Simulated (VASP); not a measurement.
Input of a VASP 6.6.1 run:

The input INCAR:

```
SYSTEM = CO
PREC = Accurate
ENCUT = 520
EDIFF = 1E-6
ISMEAR = 0
SIGMA = 0.005
LREAL = .FALSE.
LASPH = .TRUE.
NELM = 100
ALGO = Normal
ISIF = 2
LWAVE = .FALSE.
LCHARG = .FALSE.
GGA = PE
IVDW = 12
NBANDS = 12
ISYM = 0
```

The input KPOINTS:

```
regular mesh
0
G
  1 1 1
  0 0 0
```

Contents of POSCAR:

```
CO
1.0
   15.0000000000      0.0000000000      0.0000000000
    0.0000000000     15.5000000000      0.0000000000
    0.0000000000      0.0000000000     16.0000000000
C O
1 1
Direct
    0.5018288836      0.4990307609      0.4645801509
    0.4981711164      0.5009692391      0.5354198491
```

Potentials or basis: VASP PAW PBE potentials, release 64 (C, O).

Command:

```console
$ cat potpaw_PBE.64/C/POTCAR potpaw_PBE.64/O/POTCAR > POTCAR
$ mpirun -np 1 vasp_gam > vasp.out
```

Task: Predict the largest force.

Result: 0.947 eV/Å.

Task: Estimate the gap between the frontier levels.

Result: 6.97 eV.

Forces in eV/Å, atoms in the order of the input:
```
C    0.046 -0.025 -0.945
O   -0.046  0.025  0.945
```

Cost: the PBE+D3(BJ) single point behind this (2 atoms in its input) needed 4 min on one MPI rank of Intel Xeon Platinum 8375C (Ice Lake). The host was shared with other jobs.
